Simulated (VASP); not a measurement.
Input of a VASP 6.6.1 run:

File POSCAR:

```
GeCN2
1.0
    1.7937903697      1.0356453528      4.9219572124
   -1.7937903697      1.0356453528      4.9219572124
    0.0000000000     -2.0712907056      4.9219572124
Ge N C
1 2 1
Direct
    0.0000000000      0.0000000000      0.0000000000
    0.5839044000      0.5839044000      0.5839044000
    0.4160956000      0.4160956000      0.4160956000
    0.5000000000      0.5000000000      0.5000000000
```

File INCAR.step1:

```
PREC = Accurate
ENCUT = 640
EDIFF = 1E-5
ISMEAR = -1
SIGMA = 0.05
LREAL = F
LASPH = T
NELM = 120
ALGO = Normal
ISIF = 2
LWAVE = T
LCHARG = F
GGA = PE
NBANDS = 22
GGA_COMPAT = F
KPAR = 8
```

Contents of INCAR.step2:

```
PREC = Accurate
ENCUT = 640
EDIFF = 1E-6
ISMEAR = -1
SIGMA = 0.05
LREAL = F
LASPH = T
NELM = 120
ALGO = Normal
ISIF = 2
LWAVE = F
LCHARG = F
GGA = PE
LHFCALC = T
AEXX = 0.25
PRECFOCK = Normal
ISTART = 1
NBANDS = 22
GGA_COMPAT = F
KPAR = 8
```

The input KPOINTS:

```
regular mesh
0
Gamma
  5 5 5
```

Potentials or basis: VASP PAW PBE potentials, release 64 (Ge_d, N, C).

Launch:

```console
$ cat potpaw_PBE.64/Ge_d/POTCAR potpaw_PBE.64/N/POTCAR potpaw_PBE.64/C/POTCAR > POTCAR
$ cp INCAR.step1 INCAR
$ mpirun -np 8 vasp_std > vasp.out
$ cp INCAR.step2 INCAR
$ mpirun -np 8 vasp_std > vasp.out
```

**Question.** Predict the pressure.

**Answer.** -3.2 GPa.

**Question.** Estimate the largest force.

**Answer.** 0.826 eV/Å.

**Question.** What does it give for the band gap on the k mesh?

**Answer.** 2.80 eV (least direct gap 3.66 eV).

Forces in eV/Å, atoms in the order of the input:
```
Ge   0.000  0.000  0.000
N    0.000  0.000 -0.826
N    0.000  0.000  0.826
C    0.000  0.000  0.000
```

Caveat: the stress differs along the axes, from -8 to -1 GPa; the PAW data sets were made with another functional, which shifts forces and pressure a little. A k mesh can miss the band edges.

Cost: the VASP run behind this (4 atoms in its input) needed 38 min on 8 MPI ranks of Intel Xeon Platinum 8375C (Ice Lake). The host was shared, so the time is rough.
